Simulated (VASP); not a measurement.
# Zr (Im-3m) in VASP: notebook

The runs below take Zr through single point, with PBEsol.

Everything below comes from runs of VASP 6.6.1. Logs are shortened: lines on timing, memory, paths and dates and some standing lists are left out, and cuts for length are marked.

## 1. The cell of the first run

It takes space group Im-3m (No. 229, cubic). Conventional cell: a = 3.620 Å, b = 3.620 Å, c = 3.620 Å, α = 90.00°, β = 90.00°, γ = 90.00°. Within 4.1 Å of Zr (site symmetry m-3m) lie 14 Zr at 3.14 to 3.62 Å.

## 2. Single point, PBEsol

File INCAR:

```
SYSTEM = Zr
ALGO = Normal ; EDIFF = 1E-6
ENCUT = 500 ; GGA = PS
GGA_COMPAT = .FALSE. ; ISIF = 2
ISMEAR = 0 ; LASPH = .TRUE.
LCHARG = .FALSE. ; LREAL = .FALSE.
LWAVE = .FALSE. ; NBANDS = 12
NELM = 120 ; PREC = Accurate
SIGMA = 0.1
```

File KPOINTS:

```
k-points
0
G
  8 8 8
  0 0 0
```

File POSCAR:

```
Zr
1.0
   -1.8100000000      1.8100000000      1.8100000000
    1.8100000000     -1.8100000000      1.8100000000
    1.8100000000      1.8100000000     -1.8100000000
Zr
1
Direct
    0.0000000000      0.0000000000      0.0000000000
```

Potentials or basis: VASP PAW PBE potentials, release 64 (Zr_sv).

On the command line:

```
$ cat potpaw_PBE.64/Zr_sv/POTCAR > POTCAR
$ mpirun -np 1 vasp_std > vasp.out
```

OUTCAR:

```text
SYSTEM = Zr
   EDIFF = 1E-6
   ENCUT = 500
   GGA = PS
   ISIF = 2
   ISMEAR = 0
   LASPH = .TRUE.
   LREAL = .FALSE.
   NELM = 120
   PREC = Accurate

 ion  position               nearest neighbor table
   1  0.000  0.000  0.000-

  LATTYP: Found a body centered cubic cell.
 ALAT       =     3.6200000000

  Lattice vectors:

 A1 = (  -1.8100000000,   1.8100000000,   1.8100000000)
 A2 = (   1.8100000000,  -1.8100000000,   1.8100000000)
 A3 = (   1.8100000000,   1.8100000000,  -1.8100000000)

Analysis of symmetry for initial positions (statically):
=====================================================================
 Subroutine PRICEL returns:
 Original cell was already a primitive cell.

 Routine SETGRP: Setting up the symmetry group for a
 body centered cubic supercell.

 Subroutine GETGRP returns: Found 48 space group operations
 (whereof 48 operations were pure point group operations)
 out of a pool of 48 trial point group operations.

The static configuration has the point symmetry O_h .

Analysis of symmetry for dynamics (positions and initial velocities):
=====================================================================
 Subroutine PRICEL returns:
 Original cell was already a primitive cell.

 Routine SETGRP: Setting up the symmetry group for a
 body centered cubic supercell.

 Subroutine GETGRP returns: Found 48 space group operations
 (whereof 48 operations were pure point group operations)
 out of a pool of 48 trial point group operations.

The dynamic configuration has the point symmetry O_h .

 Subroutine INISYM returns: Found 48 space group operations
 (whereof 48 operations are pure point group operations),
 and found     1 'primitive' translations

----------------------------------------------------------------------------------------

                                     Primitive cell

  volume of cell :      23.7190

  direct lattice vectors                    reciprocal lattice vectors
    -1.810000000  1.810000000  1.810000000     0.000000000  0.276243094  0.276243094
     1.810000000 -1.810000000  1.810000000     0.276243094  0.000000000  0.276243094
     1.810000000  1.810000000 -1.810000000     0.276243094  0.276243094  0.000000000

  length of vectors
     3.135011962  3.135011962  3.135011962     0.390666730  0.390666730  0.390666730

  position of ions in fractional coordinates (direct lattice)
     0.000000000  0.000000000  0.000000000

  ion indices of the primitive-cell ions
   primitive index   ion index
                 1           1

----------------------------------------------------------------------------------------

 KPOINTS: k-points

Automatic generation of k-mesh.
 Grid dimensions read from file:
 generate k-points for:    8    8    8

 Generating k-lattice:

  Cartesian coordinates                     Fractional coordinates (reciprocal lattice)
     0.000000000  0.034530387  0.034530387     0.125000000  0.000000000  0.000000000
     0.034530387  0.000000000  0.034530387     0.000000000  0.125000000  0.000000000
     0.034530387  0.034530387  0.000000000     0.000000000  0.000000000  0.125000000

  Length of vectors
     0.048833341  0.048833341  0.048833341

  Shift w.r.t. Gamma in fractional coordinates (k-lattice)
     0.000000000  0.000000000  0.000000000

 Subroutine IBZKPT returns following result:
 ===========================================

 Found     29 irreducible k-points:

 Following reciprocal coordinates:
            Coordinates               Weight
  0.000000  0.000000  0.000000      1.000000
  0.125000  0.000000  0.000000     12.000000
  0.250000  0.000000  0.000000     12.000000
  0.375000  0.000000  0.000000     12.000000
  0.500000  0.000000  0.000000      6.000000
  0.125000  0.125000  0.000000     24.000000
[... 16 lines left out ...]
 -0.250000  0.250000  0.250000      6.000000
 -0.375000  0.375000  0.250000     24.000000
 [... further k-points ...]
   k-points           NKPTS =     29   k-points in BZ     NKDIM =     29   number of bands    NBANDS=     12
   number of dos      NEDOS =    301   number of ions     NIONS =      1
   total plane-waves  NPLWV =  13824
   dimension x,y,z NGX =    24 NGY =   24 NGZ =   24
   dimension x,y,z NGXF=    48 NGYF=   48 NGZF=   48
   ions per type =               1
   NGX,Y,Z   is equivalent  to a cutoff of  12.73, 12.73, 12.73 a.u.
   NGXF,Y,Z  is equivalent  to a cutoff of  25.45, 25.45, 25.45 a.u.
 SYSTEM =  Zr
   PREC   = accura    normal or accurate (medium, high low for compatibility)
   ISTART =      0    job   : 0-new  1-cont  2-samecut
   ICHARG =      2    charge: 1-file 2-atom 10-const
   ISPIN  =      1    spin polarized calculation?
   LNONCOLLINEAR =      F non collinear calculations
   LSORBIT =      F    spin-orbit coupling
   LASPH  =      T    aspherical Exc in radial PAW
   ENCUT  =  500.0 eV  36.75 Ry    6.06 a.u.   5.72  5.72  5.72*2*pi/ulx,y,z
   NELM   =    120;   NELMIN=  2; NELMDL= -5     # of ELM steps
   EDIFF  = 0.1E-05   stopping-criterion for ELM
   LREAL  =      F    real-space projection
   EDIFFG = 0.1E-04   stopping-criterion for IOM
   NSW    =      0    number of steps for IOM
   IBRION =     -1    ionic relax: 0-MD 1-quasi-New 2-CG
   NFREE  =      0    steps in history (QN), initial steepest desc. (CG)
   ISIF   =      2    stress and relaxation
   ISYM   =      2    0-nonsym 1-usesym 2-fastsym
   POTIM  = 0.5000    time-step for ionic-motion
   TEBEG  =    0.0;   TEEND  =   0.0 temperature during run
   PSTRESS=    0.0 pullay stress
   NELECT =      12.0000    total number of electrons
   NUPDOWN=      -1.0000    fix difference up-down
   EMIN   =  10.00;   EMAX   =-10.00  energy-range for DOS
   EFERMI =   0.00;   METHOD = LEGACY
   ISMEAR =     0;   SIGMA  =   0.10  broadening in eV -4-tet -1-fermi 0-gaus
   EFERMI_NEDOS =   21; number of points for ismear=-14 and -15
   IALGO  =     38    algorithm
   IMIX   =      4    mixing-type and parameters
     AMIX     =   0.40;   BMIX     =  1.00
     AMIX_MAG =   1.60;   BMIX_MAG =  1.00
  volume/ion in A,a.u.               =      23.72       160.06
  Fermi-wavevector in a.u.,A,eV,Ry     =   1.304478  2.465105 23.152520  1.701662
  Thomas-Fermi vector in A             =   2.435411
   LORBIT       =      0    0 simple, 1 ext, 2 COOP (PROOUT), +10 PAW based schemes
   GGA     = PS    functional components
   LHFCALC =     F    Hartree Fock is set to
   AEXX    =    0.0000 exact exchange contribution
   IVDW    =     0    specifies the selected vdW correction
   LEPSILON=     F    determine dielectric tensor
   LRPA    =     F    only Hartree local field effects (RPA)
 non-spin polarized calculation
 Gauss-broadening in eV      SIGMA  =   0.10
  energy-cutoff  :      500.00
  volume of cell :       23.72
 maximum number of plane-waves:       622
   NGX = 11   NGY = 11   NGZ = 11

 number of electron      12.0000000 magnetization

 Free energy of the ion-electron system (eV)
  ---------------------------------------------------
  ext. energy  EPLUGINS =         0.00000000
  ---------------------------------------------------
  free energy    TOTEN  =        -8.97567067 eV

  energy without entropy =       -8.96283912  energy(sigma->0) =       -8.96925489

 E-fermi :   8.3901     XC(G=0): -11.1141

 val. band max:        8.2505984000   @ k =   0.5000   0.5000   0.1250
 cond. band min:       8.3982773992   @ k =   0.2500   0.2500   0.0000
 fundamental gap:      0.1476789992
 Fermi energy:         8.3901028617

 k-point     1 :       0.0000    0.0000    0.0000
  band No.  band energies     occupation
      1     -40.0639      2.00000
      2     -17.6210      2.00000
      3     -17.6210      2.00000
      4     -17.6210      2.00000
      5       3.0245      2.00000
      6       9.4784      0.00000
      7       9.4784      0.00000
      8       9.4784      0.00000
      9      11.9145      0.00000
     10      11.9145      0.00000
     11      20.7085      0.00000
     12      20.7085      0.00000

 k-point     2 :       0.1250    0.0000    0.0000
  band No.  band energies     occupation
      1     -40.0434      2.00000
      2     -17.7637      2.00000
      3     -17.6650      2.00000
      4     -17.6220      2.00000
      5       3.5311      2.00000
      6       9.1567      0.00000
      7       9.3304      0.00000
      8       9.9776      0.00000
      9      11.5202      0.00000
     10      11.9202      0.00000
     11      21.0805      0.00000
     12      21.6234      0.00000

 k-point     3 :       0.2500    0.0000    0.0000
  band No.  band energies     occupation
      1     -39.9937      2.00000
      2     -18.0955      2.00000
      3     -17.7694      2.00000
      4     -17.6243      2.00000
      5       4.7438      2.00000
      6       8.4938      0.14252
      7       8.8020      0.00000
      8      11.3867      0.00000
      9      11.4758      0.00000
     10      12.0393      0.00000
     11      20.7479      0.00000
     12      21.9160      0.00000
[... 286 lines left out ...]
 k-point    23 :      -0.2500    0.2500    0.2500
  band No.  band energies     occupation
      1     -39.9335      2.00000
      2     -18.1134      2.00000
      3     -17.9309      2.00000
      4     -17.9309      2.00000
      5       6.0983      2.00000
      6       8.1587      1.99893
      7       9.8284      0.00000
      8       9.8284      0.00000
      9      11.2913      0.00000
     10      12.8365      0.00000
     11      20.6931      0.00000
     12      23.6861      0.00000

 k-point    24 :      -0.3750    0.3750    0.2500
  band No.  band energies     occupation
      1     -39.8904      2.00000
      2     -18.3025      2.00000
      3     -18.0417      2.00000
      4     -17.9585      2.00000
      5       6.7001      2.00000
      6       7.3259      2.00000
      7       9.8379      0.00000
      8      10.4007      0.00000
      9      12.9074      0.00000
     10      13.3317      0.00000
     11      19.8859      0.00000
     12      21.3557      0.00000

 [... further k-points ...]
[... 5 lines left out ...]
  --------------------------------------------------------------------------------------
  -------------------------------------------------------------------------------------
  Total       -0.9313488     -0.9313488     -0.9313488     -0.0000000     -0.0000000      0.0000000
  in kB      -62.9110934    -62.9110934    -62.9110934     -0.0000000     -0.0000000      0.0000000
  external PRESSURE =     -62.9110934 kB  Pullay stress =       0.0000000 kB

 VOLUME and BASIS-vectors are now :
 -----------------------------------------------------------------------------
  energy-cutoff  :      500.00
  volume of cell :       23.72
      direct lattice vectors                 reciprocal lattice vectors
    -1.810000000  1.810000000  1.810000000     0.000000000  0.276243094  0.276243094
     1.810000000 -1.810000000  1.810000000     0.276243094  0.000000000  0.276243094
     1.810000000  1.810000000 -1.810000000     0.276243094  0.276243094  0.000000000

 POSITION                                       TOTAL-FORCE (eV/Angst)
 -----------------------------------------------------------------------------------
      0.00000      0.00000      0.00000         0.000000      0.000000      0.000000
 -----------------------------------------------------------------------------------
    total drift:                               -0.000000      0.000000      0.000000

  FREE ENERGIE OF THE ION-ELECTRON SYSTEM (eV)
  ---------------------------------------------------
  free  energy   TOTEN  =        -8.9756706672 eV

  energy  without entropy=       -8.9628391180  energy(sigma->0) =       -8.96925489
```

It took 5.6 s on 1 thread of Intel Xeon Platinum 8488C (Sapphire Rapids), shared host; peak memory 0.13 GiB.

What came out:

```yaml
Free_energy: -8.9757 eV
Pressure: -6.3 GPa
Band_gap_on_the_k_mesh: zero (band 6 reaches 9.48 eV, above the bottom of band 7 at 7.85 eV)
```

Levels at points of the mesh, in eV from the Fermi level:
```csv
k point,band 3,band 4,band 5,band 6,band 7,band 8,band 9,band 10
"(0.00, 0.00, 0.00)",-26.01,-26.01,-5.37,1.09,1.09,1.09,3.52,3.52
"(0.50, 0.00, 0.00)",-26.30,-26.02,-2.75,-0.66,1.51,3.50,4.16,6.18
"(0.50, 0.50, 0.50)",-26.64,-26.64,-2.47,-2.47,5.52,5.52,5.52,7.23
```

Caveat: the PAW data sets were made with another functional, which shifts forces and pressure a little.

## 3. Single point, PBEsol (one atom moved)

File INCAR:

```
PREC = Accurate ; ENCUT = 500
EDIFF = 1E-6 ; ISMEAR = 0
SIGMA = 0.1 ; LREAL = False
LASPH = True ; NELM = 120
ALGO = Normal ; ISIF = 2
LWAVE = False ; LCHARG = False
GGA = PS ; NBANDS = 12
GGA_COMPAT = False
```

File KPOINTS:

```
regular mesh
0
Gamma
  14 14 14
```

Changes to POSCAR since step 2:

```diff
@@ -8,2 +8,2 @@
 Direct
-    0.0000000000      0.0000000000      0.0000000000
+    0.0248618785      0.0000000000      0.0248618785
```

Potentials or basis: VASP PAW PBE potentials, release 64 (Zr_sv).

On the command line:

```
$ cat potpaw_PBE.64/Zr_sv/POTCAR > POTCAR
$ mpirun -np 1 vasp_std > vasp.out
```

Run time: 14 s. Hardware: 1 thread of Intel Xeon Platinum 8488C (Sapphire Rapids), shared host; peak memory 0.15 GiB.

The run converged. Its results:

```
Free energy            : -8.9784 eV
Pressure               : -6.8 GPa
Band gap on the k mesh : zero (band 6 reaches 9.48 eV, above the bottom of band 7 at 7.76 eV)
```

Levels at points of the mesh, in eV from the Fermi level:
```tsv
k point	band 2	band 3	band 4	band 5	band 6	band 7	band 8	band 9	band 10	band 11
(0.00, 0.00, 0.00)	-26.00	-26.00	-26.00	-5.36	1.09	1.09	1.09	3.53	3.53	12.32
(0.50, 0.00, 0.00)	-26.92	-26.29	-26.01	-2.75	-0.65	1.52	3.50	4.17	6.18	9.93
(0.50, 0.50, 0.50)	-26.63	-26.63	-26.63	-2.47	-2.47	5.53	5.53	5.53	7.23	7.23
```

Caveat: the cell differs from its parent crystal (one atom moved); the PAW data sets were made with another functional, which shifts forces and pressure a little.
